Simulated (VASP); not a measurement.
Ni, 1 atom in the cell. It takes space group Fm-3m (No. 225, cubic). Conventional cell: a = 3.465 Å, b = 3.465 Å, c = 3.465 Å, α = 90.00°, β = 90.00°, γ = 90.00°. Ni (site symmetry m-3m) has 12 Ni at 2.45 Å within 3.2 Å. 

```yaml
Program: VASP 6.6.1
Task: single point
Functional: LDA
Potentials_or_basis: VASP PAW LDA potentials, release 64 (Ni)
Cutoff: 600 eV
k_mesh: 15 × 15 × 15
Occupations: fermi-dirac, width 0.05 eV
Spin: collinear spin, ferromagnetic start
Starting_moments: "[0.7] μB"
Dipole_correction: no
Further_INCAR_settings: ALGO = Normal; EDIFF = 1e-06; NBANDS = 15
```

Potentials or basis: VASP PAW LDA potentials, release 64 (Ni).

The run is started by

```sh
$ cat potpaw_LDA.64/Ni/POTCAR > POTCAR
$ mpirun -np 1 vasp_std > vasp.out
```

Hardware: 1 thread of Intel Xeon 8481C (shared host).

Q: How long does it take, and how much memory?

A: Wall time 27 s on 1 thread of Intel Xeon 8481C, with other jobs on the host, peak memory 0.15 GiB. Counts: scf iterations 13, k points 120.
